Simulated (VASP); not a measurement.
# N in VASP: notebook

Runs on N. Level: PBE+D3(BJ). Tasks: single point.

Program: VASP 6.6.1. These are calculated values, not measurements. Logs are shortened: lines on timing, memory, paths and dates and some standing lists are left out, and cuts for length are marked.

**1. The cell of the first run**

The cell holds a disordered packing, 12 atoms: a = 7.124 Å, b = 7.124 Å, c = 7.124 Å, α = 90.00°, β = 90.00°, γ = 90.00°.

**2. Single point, PBE+D3(BJ)**

The input, INCAR:

```
SYSTEM = N
ALGO     = Normal         ! electronic algorithm
EDIFF    = 1E-6           ! SCF threshold, eV
ENCUT    = 1000           ! plane-wave cutoff, eV
GGA      = PE             ! functional
GGA_COMPAT= .False.      
ISIF     = 2              ! what is computed and relaxed
ISMEAR   = -1             ! smearing method
IVDW     = 12             ! dispersion correction
LASPH    = .True.         ! aspherical terms in the spheres
LCHARG   = .True.         ! write CHGCAR
LELF     = .True.         ! ELF
LREAL    = .False.        ! projectors in reciprocal space
LVHAR    = .True.       
LWAVE    = .False.        ! write WAVECAR
NBANDS   = 42             ! bands
NELM     = 120            ! most SCF steps
PREC     = Accurate       ! precision mode
SIGMA    = 0.05           ! smearing width, eV
```

The input, KPOINTS:

```
k-points
0
Gamma
  1 1 1
  0 0 0
```

The input, POSCAR:

```
N
1.0
    7.1239520000      0.0000000000      0.0000000000
    0.0000000000      7.1239520000      0.0000000000
    0.0000000000      0.0000000000      7.1239520000
N
12
Direct
    0.9337092670      0.8501601358      0.1119322533
    0.8097471740      0.9406716946      0.1379009853
    0.0432765409      0.9042312469      0.6740219474
   -0.0764884435      0.9994452517      0.6892101463
    0.0053200808      0.4443741339      0.8150812920
   -0.0843913603      0.3723775792      0.9172015758
    0.1088160055      0.2866105779      0.3927454873
    0.2248751816      0.2625649359      0.2966892534
    0.4898545077      0.6451194506      0.0119456167
    0.3901907256      0.7503840565      0.0638971178
    0.4534280972      0.1952848644      0.8096208397
    0.3655414860      0.0690347156      0.8182677256
```

Potentials or basis: VASP PAW PBE potentials, release 64 (N_h).

Started as:

```sh
$ cat potpaw_PBE.64/N_h/POTCAR > POTCAR
$ mpirun -np 1 vasp_gam > vasp.out
```

OUTCAR:

```text
SYSTEM = N
   EDIFF = 1E-6
   ENCUT = 1000
   GGA = PE
   ISIF = 2
   ISMEAR = -1
   IVDW = 12
   LASPH = .True.
   LREAL = .False.
   NELM = 120
   PREC = Accurate
 IVDW          = 12

 ion  position               nearest neighbor table
   1  0.934  0.850  0.112-   2 1.11
   2  0.810  0.941  0.138-   1 1.11
   3  0.043  0.904  0.674-   4 1.10
   4  0.924  0.999  0.689-   3 1.10
   5  0.005  0.444  0.815-   6 1.10
   6  0.916  0.372  0.917-   5 1.10
   7  0.109  0.287  0.393-   8 1.09
   8  0.225  0.263  0.297-   7 1.09
   9  0.490  0.645  0.012-  10 1.10
  10  0.390  0.750  0.064-   9 1.10
  11  0.453  0.195  0.810-  12 1.10
  12  0.366  0.069  0.818-  11 1.10

  LATTYP: Found a simple cubic cell.
 ALAT       =     7.1239520000

  Lattice vectors:

 A1 = (   7.1239520000,   0.0000000000,   0.0000000000)
 A2 = (   0.0000000000,   7.1239520000,   0.0000000000)
 A3 = (   0.0000000000,   0.0000000000,   7.1239520000)

Analysis of symmetry for initial positions (statically):
=====================================================================
 Subroutine PRICEL returns:
 Original cell was already a primitive cell.

 Routine SETGRP: Setting up the symmetry group for a
 simple cubic supercell.

 Subroutine GETGRP returns: Found  1 space group operations
 (whereof  1 operations were pure point group operations)
 out of a pool of 48 trial point group operations.

The static configuration has the point symmetry C_1 .

Analysis of symmetry for dynamics (positions and initial velocities):
=====================================================================
 Subroutine PRICEL returns:
 Original cell was already a primitive cell.

 Routine SETGRP: Setting up the symmetry group for a
 simple cubic supercell.

 Subroutine GETGRP returns: Found  1 space group operations
 (whereof  1 operations were pure point group operations)
 out of a pool of 48 trial point group operations.

The dynamic configuration has the point symmetry C_1 .

 Subroutine INISYM returns: Found  1 space group operations
 (whereof  1 operations are pure point group operations),
 and found     1 'primitive' translations

----------------------------------------------------------------------------------------

                                     Primitive cell

  volume of cell :     361.5455

  direct lattice vectors                    reciprocal lattice vectors
     7.123952000  0.000000000  0.000000000     0.140371524  0.000000000  0.000000000
     0.000000000  7.123952000  0.000000000     0.000000000  0.140371524  0.000000000
     0.000000000  0.000000000  7.123952000     0.000000000  0.000000000  0.140371524

  length of vectors
     7.123952000  7.123952000  7.123952000     0.140371524  0.140371524  0.140371524

  position of ions in fractional coordinates (direct lattice)
     0.933709267  0.850160136  0.111932253
     0.809747174  0.940671695  0.137900985
     0.043276541  0.904231247  0.674021947
     0.923511557  0.999445252  0.689210146
     0.005320081  0.444374134  0.815081292
     0.915608640  0.372377579  0.917201576
     0.108816006  0.286610578  0.392745487
     0.224875182  0.262564936  0.296689253
     0.489854508  0.645119451  0.011945617
     0.390190726  0.750384057  0.063897118
     0.453428097  0.195284864  0.809620840
     0.365541486  0.069034716  0.818267726

  ion indices of the primitive-cell ions
   primitive index   ion index
                 1           1
                 2           2
                 3           3
                 4           4
                 5           5
                 6           6
                 7           7
                 8           8
                 9           9
                10          10
                11          11
                12          12

----------------------------------------------------------------------------------------

 KPOINTS: k-points

Automatic generation of k-mesh.
 Grid dimensions read from file:
 generate k-points for:    1    1    1

 Generating k-lattice:

  Cartesian coordinates                     Fractional coordinates (reciprocal lattice)
     0.140371524  0.000000000  0.000000000     1.000000000  0.000000000  0.000000000
     0.000000000  0.140371524  0.000000000     0.000000000  1.000000000  0.000000000
     0.000000000  0.000000000  0.140371524     0.000000000  0.000000000  1.000000000

  Length of vectors
     0.140371524  0.140371524  0.140371524

  Shift w.r.t. Gamma in fractional coordinates (k-lattice)
     0.000000000  0.000000000  0.000000000

 Subroutine IBZKPT returns following result:
 ===========================================

 Found      1 irreducible k-points:

 Following reciprocal coordinates:
            Coordinates               Weight
  0.000000  0.000000  0.000000      1.000000
   k-points           NKPTS =      1   k-points in BZ     NKDIM =      1   number of bands    NBANDS=     42
   number of dos      NEDOS =    301   number of ions     NIONS =     12
   total plane-waves  NPLWV = 512000
   dimension x,y,z NGX =    80 NGY =   80 NGZ =   80
   dimension x,y,z NGXF=   160 NGYF=  160 NGZF=  160
   ions per type =              12
   NGX,Y,Z   is equivalent  to a cutoff of  18.67, 18.67, 18.67 a.u.
   NGXF,Y,Z  is equivalent  to a cutoff of  37.34, 37.34, 37.34 a.u.
 SYSTEM =  N
   PREC   = accura    normal or accurate (medium, high low for compatibility)
   ISTART =      0    job   : 0-new  1-cont  2-samecut
   ICHARG =      2    charge: 1-file 2-atom 10-const
   ISPIN  =      1    spin polarized calculation?
   LNONCOLLINEAR =      F non collinear calculations
   LSORBIT =      F    spin-orbit coupling
   LASPH  =      T    aspherical Exc in radial PAW
   ENCUT  = 1000.0 eV  73.50 Ry    8.57 a.u.  18.37 18.37 18.37*2*pi/ulx,y,z
   NELM   =    120;   NELMIN=  2; NELMDL= -5     # of ELM steps
   EDIFF  = 0.1E-05   stopping-criterion for ELM
   LREAL  =      F    real-space projection
   EDIFFG = 0.1E-04   stopping-criterion for IOM
   NSW    =      0    number of steps for IOM
   IBRION =     -1    ionic relax: 0-MD 1-quasi-New 2-CG
   NFREE  =      0    steps in history (QN), initial steepest desc. (CG)
   ISIF   =      2    stress and relaxation
   ISYM   =      2    0-nonsym 1-usesym 2-fastsym
   POTIM  = 0.5000    time-step for ionic-motion
   TEBEG  =    0.0;   TEEND  =   0.0 temperature during run
   PSTRESS=    0.0 pullay stress
   NELECT =      60.0000    total number of electrons
   NUPDOWN=      -1.0000    fix difference up-down
   EMIN   =  10.00;   EMAX   =-10.00  energy-range for DOS
   EFERMI =   0.00;   METHOD = LEGACY
   ISMEAR =    -1;   SIGMA  =   0.05  broadening in eV -4-tet -1-fermi 0-gaus
   EFERMI_NEDOS =   21; number of points for ismear=-14 and -15
   IALGO  =     38    algorithm
   IMIX   =      4    mixing-type and parameters
     AMIX     =   0.40;   BMIX     =  1.00
     AMIX_MAG =   1.60;   BMIX_MAG =  1.00
  volume/ion in A,a.u.               =      30.13       203.32
  Fermi-wavevector in a.u.,A,eV,Ry     =   0.899645  1.700082 11.012014  0.809360
  Thomas-Fermi vector in A             =   2.022504
   LORBIT       =      0    0 simple, 1 ext, 2 COOP (PROOUT), +10 PAW based schemes
   GGA     = PE    functional components
   LHFCALC =     F    Hartree Fock is set to
   AEXX    =    0.0000 exact exchange contribution
   IVDW    =    12    specifies the selected vdW correction
   LEPSILON=     F    determine dielectric tensor
   LRPA    =     F    only Hartree local field effects (RPA)
 non-spin polarized calculation
  energy-cutoff  :     1000.00
  volume of cell :      361.55
 maximum number of plane-waves:     12911
 NGX is ok and might be reduce to    80

 number of electron      60.0000000 magnetization

 Free energy of the ion-electron system (eV)
  ---------------------------------------------------
  ext. energy  EPLUGINS =         0.00000000
  ---------------------------------------------------
  free energy    TOTEN  =      -100.75395072 eV

  energy without entropy =     -100.75395072  energy(sigma->0) =     -100.75395072

 E-fermi :  -5.7012     XC(G=0):  -5.3271

 val. band max:       -6.9323540175   @ k =   0.0000   0.0000   0.0000
 cond. band min:       0.3998346490   @ k =   0.0000   0.0000   0.0000
 fundamental gap:      7.3321886665
 Fermi energy:        -5.7011783896

 k-point     1 :       0.0000    0.0000    0.0000
  band No.  band energies     occupation
      1     -25.6844      2.00000
      2     -25.4909      2.00000
      3     -25.4165      2.00000
      4     -25.4010      2.00000
      5     -25.3700      2.00000
      6     -25.3313      2.00000
[... 34 lines left out ...]
     41       1.2081      0.00000
     42       1.3809      0.00000

------------------------ aborting loop because EDIFF is reached ----------------------------------------

 Edisp (eV)   -0.50328

 E8    (eV) :    -0.1218

  FORCE on cell =-STRESS in cart. coord.  units (eV):
  Direction    XX          YY          ZZ          XY          YZ          ZX
  --------------------------------------------------------------------------------------
  -------------------------------------------------------------------------------------
  Total       2.94513     1.82634     2.06786     0.26932    -0.03948    -1.69646
  in kB      13.05124     8.09337     9.16367     1.19350    -0.17494    -7.51781
  external pressure =       10.10 kB  Pullay stress =        0.00 kB

 VOLUME and BASIS-vectors are now :
 -----------------------------------------------------------------------------
  energy-cutoff  :     1000.00
  volume of cell :      361.55
      direct lattice vectors                 reciprocal lattice vectors
     7.123952000  0.000000000  0.000000000     0.140371524  0.000000000  0.000000000
     0.000000000  7.123952000  0.000000000     0.000000000  0.140371524  0.000000000
     0.000000000  0.000000000  7.123952000     0.000000000  0.000000000  0.140371524

 POSITION                                       TOTAL-FORCE (eV/Angst)
 -----------------------------------------------------------------------------------
      6.65170      6.05650      0.79740        -0.755906      0.513978      0.231712
      5.76860      6.70130      0.98240         0.751400     -0.506109     -0.096847
      0.30830      6.44170      4.80170         0.643606     -0.760731     -0.261426
      6.57905      7.12000      4.90990        -0.852218      0.569061      0.033934
      0.03790      3.16570      5.80660         0.567097      0.496744     -0.631453
      6.52275      2.65280      6.53410        -0.564562     -0.423474      0.695458
      0.77520      2.04180      2.79790        -1.797724      0.392549      1.451921
      1.60200      1.87050      2.11360         1.823485     -0.361219     -1.511696
      3.48970      4.59580      0.08510         0.509784     -0.575836     -0.299955
      2.77970      5.34570      0.45520        -0.539939      0.419445      0.387136
      3.23020      1.39120      5.76770         0.442049      0.641599     -0.056508
      2.60410      0.49180      5.82930        -0.227070     -0.406007      0.057723
 -----------------------------------------------------------------------------------
    total drift:                               -0.000291      0.000101     -0.000374

  FREE ENERGIE OF THE ION-ELECTRON SYSTEM (eV)
  ---------------------------------------------------
  free  energy   TOTEN  =      -101.2572257227 eV

  energy  without entropy=     -101.2572257227  energy(sigma->0) =     -101.25722572
```

Run time: 64 s. Hardware: 1 thread of AMD EPYC 7R13 (Zen 3), shared host; peak memory 0.85 GiB.

Results:

```yaml
Free_energy: -101.2572 eV
Pressure: 1.0 GPa
Largest_force: 2.396 eV/Å
Dispersion_energy_per_atom: -0.042 eV
```

Forces in eV/Å, atoms in the order of the input:
```
N   -0.756  0.514  0.232
N    0.751 -0.506 -0.097
N    0.644 -0.761 -0.261
N   -0.852  0.569  0.034
N    0.567  0.497 -0.631
N   -0.565 -0.423  0.695
N   -1.798  0.393  1.452
N    1.823 -0.361 -1.512
N    0.510 -0.576 -0.300
N   -0.540  0.419  0.387
N    0.442  0.642 -0.057
N   -0.227 -0.406  0.058
```

Stress tensor (GPa, compression positive):
```
 1.31  0.12 -0.75
 0.12  0.81 -0.02
-0.75 -0.02  0.92
```

Levels at points of the mesh, in eV from the Fermi level:
```
           k point  band 28  band 29  band 30  band 31  band 32  band 33
(0.00, 0.00, 0.00)    -1.61    -1.50    -1.23     6.10     6.30     6.34
```

Caveat: the k points lie up to 0.88 Å⁻¹ apart, too coarse for converged energies, forces and pressures; the atoms stand as in a frame of molecular dynamics.

(Part 1 of 3 ends here.)
